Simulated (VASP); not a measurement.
# Be2TeI (Cm) in VASP: relaxation of cell and atoms with PBE

Aim: the relaxation of cell and atoms of Be2TeI with PBE.

Program: VASP 6.6.1. These are calculated values, not measurements. Logs are shortened: lines on timing, memory, paths and dates and some standing lists are left out, and cuts for length are marked.

**1. The cell of the first run**

Symmetry: Cm, No. 8, monoclinic system. The conventional cell has a = 6.881 Å, b = 3.976 Å, c = 7.474 Å, α = 90.00°, β = 90.64°, γ = 90.00°. Be (site symmetry m) has 1 Be at 2.13 Å and 3 Te at 2.34 to 2.35 Å within 2.8 Å. Within 2.8 Å of Be (site symmetry m) lie 1 Be at 2.13 Å and 3 I at 2.56 Å. Within 3.1 Å of Te (site symmetry m) lie 3 Be at 2.34 to 2.35 Å. I (site symmetry m) has 3 Be at 2.56 Å within 3.4 Å.

**2. Relaxation of cell and atoms, PBE**

Contents of INCAR:

```
ALGO = Fast
EDIFF = 1E-6
EDIFFG = -0.01
ENCUT = 600
GGA = PE
IBRION = 2
ISIF = 3
ISMEAR = 0
LASPH = T
LCHARG = F
LREAL = F
LWAVE = F
NELM = 80
NSW = 100
PREC = Accurate
SIGMA = 0.1
```

Contents of KPOINTS:

```
k-points
0
Gamma
  14 14 6
```

Contents of POSCAR:

```
Be2TeI
1.0
    3.4406451617     -1.9880624605      0.0000000000
    3.4406451617      1.9880624605      0.0000000000
   -0.0836112779      0.0000000000      7.4740011889
Be Te I
2 1 1
Direct
    0.6654549234      0.6654549234      0.0389818362
    0.6629444455      0.6629444455      0.7545399630
    0.9996702156      0.9996702156      0.1036194326
    0.3278448811      0.3278448811      0.6028587682
```

Potentials or basis: VASP PAW PBE potentials, release 64 (Be, Te, I).

Command:

```bash
cat potpaw_PBE.64/Be/POTCAR potpaw_PBE.64/Te/POTCAR potpaw_PBE.64/I/POTCAR > POTCAR
mpirun -np 1 vasp_std > vasp.out
```

OUTCAR:

```text
EDIFF = 1E-6
   EDIFFG = -0.01
   ENCUT = 600
   GGA = PE
   IBRION = 2
   ISIF = 3
   ISMEAR = 0
   LASPH = T
   LREAL = F
   NELM = 80
   NSW = 100
   PREC = Accurate

 ion  position               nearest neighbor table
   1  0.665  0.665  0.039-   2 2.13   3 2.34   3 2.35   3 2.35
   2  0.663  0.663  0.755-   1 2.13   4 2.56   4 2.56   4 2.56
   3  1.000  1.000  0.104-   1 2.34   1 2.35   1 2.35
   4  0.328  0.328  0.603-   2 2.56   2 2.56   2 2.56

  LATTYP: Found a base centered monoclinic cell.
 ALAT       =     6.8812903234
 B/A-ratio  =     0.5778167661
 C/A-ratio  =     1.0862016425
 COS(beta)  =    -0.0111862501

  Lattice vectors:

 A1 = (   3.4406451617,  -1.9880624605,   0.0000000000)
 A2 = (   3.4406451617,   1.9880624605,   0.0000000000)
 A3 = (  -0.0836112779,   0.0000000000,   7.4740011889)

Analysis of symmetry for initial positions (statically):
=====================================================================
 Subroutine PRICEL returns:
 Original cell was already a primitive cell.

 Routine SETGRP: Setting up the symmetry group for a
 base centered monoclinic supercell.

 Subroutine GETGRP returns: Found  2 space group operations
 (whereof  2 operations were pure point group operations)
 out of a pool of  4 trial point group operations.

The static configuration has the point symmetry C_1h.

Analysis of symmetry for dynamics (positions and initial velocities):
=====================================================================
 Subroutine PRICEL returns:
 Original cell was already a primitive cell.

 Routine SETGRP: Setting up the symmetry group for a
 base centered monoclinic supercell.

 Subroutine GETGRP returns: Found  2 space group operations
 (whereof  2 operations were pure point group operations)
 out of a pool of  4 trial point group operations.

The dynamic configuration has the point symmetry C_1h.

 Subroutine INISYM returns: Found  2 space group operations
 (whereof  2 operations are pure point group operations),
 and found     1 'primitive' translations

----------------------------------------------------------------------------------------

                                     Primitive cell

  volume of cell :     102.2476

  direct lattice vectors                    reciprocal lattice vectors
     3.440645162 -1.988062460  0.000000000     0.145321583 -0.251501152  0.001625705
     3.440645162  1.988062460  0.000000000     0.145321583  0.251501152  0.001625705
    -0.083611278  0.000000000  7.474001189     0.000000000  0.000000000  0.133797142

  length of vectors
     3.973717589  3.973717589  7.474468852     0.290471746  0.290471746  0.133797142

  position of ions in fractional coordinates (direct lattice)
     0.665454923  0.665454923  0.038981836
     0.662944446  0.662944446  0.754539963
     0.999670216  0.999670216  0.103619433
     0.327844881  0.327844881  0.602858768

  ion indices of the primitive-cell ions
   primitive index   ion index
                 1           1
                 2           2
                 3           3
                 4           4

----------------------------------------------------------------------------------------

 KPOINTS: k-points

Automatic generation of k-mesh.
 Grid dimensions read from file:
 generate k-points for:   14   14    6

 Generating k-lattice:

  Cartesian coordinates                     Fractional coordinates (reciprocal lattice)
     0.010380113 -0.017964368  0.000116122     0.071428571  0.000000000 -0.000000000
     0.010380113  0.017964368  0.000116122     0.000000000  0.071428571 -0.000000000
     0.000000000  0.000000000  0.022299524     0.000000000  0.000000000  0.166666667

  Length of vectors
     0.020747982  0.020747982  0.022299524

  Shift w.r.t. Gamma in fractional coordinates (k-lattice)
     0.000000000  0.000000000  0.000000000

 Subroutine IBZKPT returns following result:
 ===========================================

 Found    324 irreducible k-points:

 Following reciprocal coordinates:
            Coordinates               Weight
  0.000000  0.000000  0.000000      1.000000
  0.071429  0.000000  0.000000      4.000000
  0.142857  0.000000  0.000000      4.000000
  0.214286  0.000000  0.000000      4.000000
  0.285714  0.000000  0.000000      4.000000
  0.357143  0.000000  0.000000      4.000000
[... 16 lines left out ...]
  0.214286  0.142857  0.000000      4.000000
  0.285714  0.142857  0.000000      4.000000
 [... further k-points ...]
   k-points           NKPTS =    324   k-points in BZ     NKDIM =    324   number of bands    NBANDS=     12
   number of dos      NEDOS =    301   number of ions     NIONS =      4
   total plane-waves  NPLWV =  61440
   dimension x,y,z NGX =    32 NGY =   32 NGZ =   60
   dimension x,y,z NGXF=    64 NGYF=   64 NGZF=  120
   ions per type =               2   1   1
   NGX,Y,Z   is equivalent  to a cutoff of  13.39, 13.39, 13.35 a.u.
   NGXF,Y,Z  is equivalent  to a cutoff of  26.78, 26.78, 26.69 a.u.
 SYSTEM =  unknown system
   PREC   = accura    normal or accurate (medium, high low for compatibility)
   ISTART =      0    job   : 0-new  1-cont  2-samecut
   ICHARG =      2    charge: 1-file 2-atom 10-const
   ISPIN  =      1    spin polarized calculation?
   LNONCOLLINEAR =      F non collinear calculations
   LSORBIT =      F    spin-orbit coupling
   LASPH  =      T    aspherical Exc in radial PAW
   ENCUT  =  600.0 eV  44.10 Ry    6.64 a.u.   7.94  7.94 14.93*2*pi/ulx,y,z
   NELM   =     80;   NELMIN=  2; NELMDL= -5     # of ELM steps
   EDIFF  = 0.1E-05   stopping-criterion for ELM
   LREAL  =      F    real-space projection
   EDIFFG = -.1E-01   stopping-criterion for IOM
   NSW    =    100    number of steps for IOM
   IBRION =      2    ionic relax: 0-MD 1-quasi-New 2-CG
   NFREE  =      1    steps in history (QN), initial steepest desc. (CG)
   ISIF   =      3    stress and relaxation
   ISYM   =      2    0-nonsym 1-usesym 2-fastsym
   POTIM  = 0.5000    time-step for ionic-motion
   TEBEG  =    0.0;   TEEND  =   0.0 temperature during run
   PSTRESS=    0.0 pullay stress
   NELECT =      17.0000    total number of electrons
   NUPDOWN=      -1.0000    fix difference up-down
   EMIN   =  10.00;   EMAX   =-10.00  energy-range for DOS
   EFERMI =   0.00;   METHOD = LEGACY
   ISMEAR =     0;   SIGMA  =   0.10  broadening in eV -4-tet -1-fermi 0-gaus
   EFERMI_NEDOS =   21; number of points for ismear=-14 and -15
   IALGO  =     68    algorithm
   IMIX   =      4    mixing-type and parameters
     AMIX     =   0.40;   BMIX     =  1.00
     AMIX_MAG =   1.60;   BMIX_MAG =  1.00
  volume/ion in A,a.u.               =      25.56       172.50
  Fermi-wavevector in a.u.,A,eV,Ry     =   0.900202  1.701136 11.025674  0.810364
  Thomas-Fermi vector in A             =   2.023131
   LORBIT       =      0    0 simple, 1 ext, 2 COOP (PROOUT), +10 PAW based schemes
   GGA     = PE    functional components
   LHFCALC =     F    Hartree Fock is set to
   AEXX    =    0.0000 exact exchange contribution
   IVDW    =     0    specifies the selected vdW correction
   LEPSILON=     F    determine dielectric tensor
   LRPA    =     F    only Hartree local field effects (RPA)
 conjugate gradient relaxation of ions
 non-spin polarized calculation
 RMM-DIIS sequential band-by-band and
 Gauss-broadening in eV      SIGMA  =   0.10
  energy-cutoff  :      600.00
  volume of cell :      102.25
 maximum number of plane-waves:      3443
   NGX = 15   NGY = 15   NGZ = 29

--------------------------------------- Ionic step        1  -------------------------------------------

 number of electron      17.0000000 magnetization

 Free energy of the ion-electron system (eV)
  ---------------------------------------------------
  ext. energy  EPLUGINS =         0.00000000
  ---------------------------------------------------
  free energy    TOTEN  =       -12.06852674 eV

  energy without entropy =      -12.06285858  energy(sigma->0) =      -12.06569266

------------------------ aborting loop because EDIFF is reached ----------------------------------------

  FORCE on cell =-STRESS in cart. coord.  units (eV):
  Direction    XX          YY          ZZ          XY          YZ          ZX
  --------------------------------------------------------------------------------------
  -------------------------------------------------------------------------------------
  Total        0.0764782      0.0334652      0.1675807      0.0000000      0.0000000      0.0239773
  in kB        1.1983810      0.5243863      2.6259204      0.0000000      0.0000000      0.3757139
  external PRESSURE =       1.4495626 kB  Pullay stress =       0.0000000 kB
[... 95 lines left out ...]
  FREE ENERGIE OF THE ION-ELECTRON SYSTEM (eV)
  ---------------------------------------------------
  free  energy   TOTEN  =       -12.0688760351 eV

  energy  without entropy=      -12.0632018660  energy(sigma->0) =      -12.06603895

[... ionic steps 4 to 13 ...]

--------------------------------------- Ionic step       14  -------------------------------------------

 number of electron      16.9999999 magnetization

------------------------ aborting loop because EDIFF is reached ----------------------------------------
[... 71 lines left out ...]
--------------------------------------- Ionic step       16  -------------------------------------------

 number of electron      16.9999999 magnetization

 Free energy of the ion-electron system (eV)
  ---------------------------------------------------
  ext. energy  EPLUGINS =         0.00000000
  ---------------------------------------------------
  free energy    TOTEN  =       -12.07000859 eV

  energy without entropy =      -12.06442545  energy(sigma->0) =      -12.06721702

 E-fermi :   4.6007     XC(G=0):  -8.4141

 val. band max:        4.5965951709   @ k =   0.4286   0.2857   0.5000
 cond. band min:       4.6018141115   @ k =   0.4286   0.2857   0.0000
 fundamental gap:      0.0052189406
 Fermi energy:         4.6006726932

 k-point     1 :       0.0000    0.0000    0.0000
  band No.  band energies     occupation
      1     -10.3168      2.00000
      2      -7.4359      2.00000
      3      -1.2068      2.00000
      4       1.4846      2.00000
      5       1.4905      2.00000
      6       2.1544      2.00000
      7       3.3268      2.00000
      8       3.3306      2.00000
      9       5.0976      0.00000
     10       6.2063      0.00000
     11       7.2853      0.00000
     12       7.2855      0.00000
[... 331 lines left out ...]
 k-point    24 :       0.2857    0.1429    0.0000
  band No.  band energies     occupation
      1     -10.0003      2.00000
      2      -7.0208      2.00000
      3      -0.9350      2.00000
      4      -0.3099      2.00000
      5       0.5767      2.00000
      6       1.1309      2.00000
      7       2.2214      2.00000
      8       2.4002      2.00000
      9       5.3333      0.00000
     10       7.1210      0.00000
     11       7.3004      0.00000
     12       7.8618      0.00000

 [... further k-points ...]

------------------------ aborting loop because EDIFF is reached ----------------------------------------

  FORCE on cell =-STRESS in cart. coord.  units (eV):
  Direction    XX          YY          ZZ          XY          YZ          ZX
  --------------------------------------------------------------------------------------
  -------------------------------------------------------------------------------------
  Total        0.0104776     -0.0013974      0.0170967      0.0000000      0.0000000     -0.0028237
  in kB        0.1616618     -0.0215608      0.2637905      0.0000000      0.0000000     -0.0435679
  external PRESSURE =       0.1346305 kB  Pullay stress =       0.0000000 kB
[... 19 lines left out ...]
  FREE ENERGIE OF THE ION-ELECTRON SYSTEM (eV)
  ---------------------------------------------------
  free  energy   TOTEN  =       -12.0700085935 eV

  energy  without entropy=      -12.0644254544  energy(sigma->0) =      -12.06721702

 reached required accuracy - stopping structural energy minimisation
```

Run time: 70 min. Hardware: 1 thread of Oxide Virtual Turin-like, shared host; peak memory 0.73 GiB.

Results:

```yaml
Free_energy: -12.0700 eV
Relaxed_volume: 25.96 Å³/atom
Relaxed_cell: a = 3.977 Å, b = 3.977 Å, c = 7.582 Å, α = 90.17°, β = 90.17°, γ = 60.01°
Space_group_after_relaxing_to_0.1_Å: P3m1 (No. 156)
Energy_gained_by_relaxing: 0.4 meV/atom
Ionic_steps: 16
Pressure_after_relaxing: 0.0 GPa
Largest_force_after_relaxing: 0.005 eV/Å
Band_gap_on_the_k_mesh: zero (an odd number of electrons rules out a gap without spin polarisation)
```

Forces on the atoms (eV/Å):
```
Be  -0.002  0.000 -0.002
Be   0.001  0.000  0.005
Te  -0.002  0.000 -0.005
I    0.003  0.000  0.002
```

The path:
```csv
step,energy change (eV),largest force (eV/Å),pressure (GPa),volume (Å³)
1,0.0000,0.0171,0.14,102.25
2,-0.0003,0.0176,0.04,102.59
3,-0.0003,0.0239,-0.06,102.89
4,-0.0004,0.0218,-0.04,102.80
5,-0.0004,0.0209,-0.02,102.76
6,-0.0004,0.0212,-0.02,102.78
7,-0.0005,0.0199,0.00,102.80
8,-0.0006,0.0365,0.07,102.87
9,-0.0007,0.0345,0.07,102.91
10,-0.0008,0.0308,0.07,103.04
11,-0.0009,0.0387,0.04,103.30
12,-0.0009,0.0547,0.00,103.81
13,-0.0010,0.0464,0.02,103.55
14,-0.0012,0.0389,0.01,103.64
15,-0.0014,0.0167,-0.05,103.92
16,-0.0015,0.0054,0.01,103.84
```

Final structure:
```xyz
4
Lattice="3.4436 -1.9886 0.0132 3.4436 1.9886 0.0132 -0.0549 0.0000 7.5817" Properties=species:S:1:pos:R:3 pbc="T T T"
Be    4.5811    0.0000    0.3002
Be    4.5212    0.0000    5.7518
Te    6.8751    0.0000    0.7880
I     2.2319    0.0000    4.6028
```

Caveat: spin-orbit coupling is left out, which moves the levels of the heavy elements; this functional lacks dispersion, which binds layers or chains, so the pressure and a relaxed spacing across them are unreliable; an odd number of electrons without spin polarisation forces a metal; a magnetic or distorted state may lie lower.
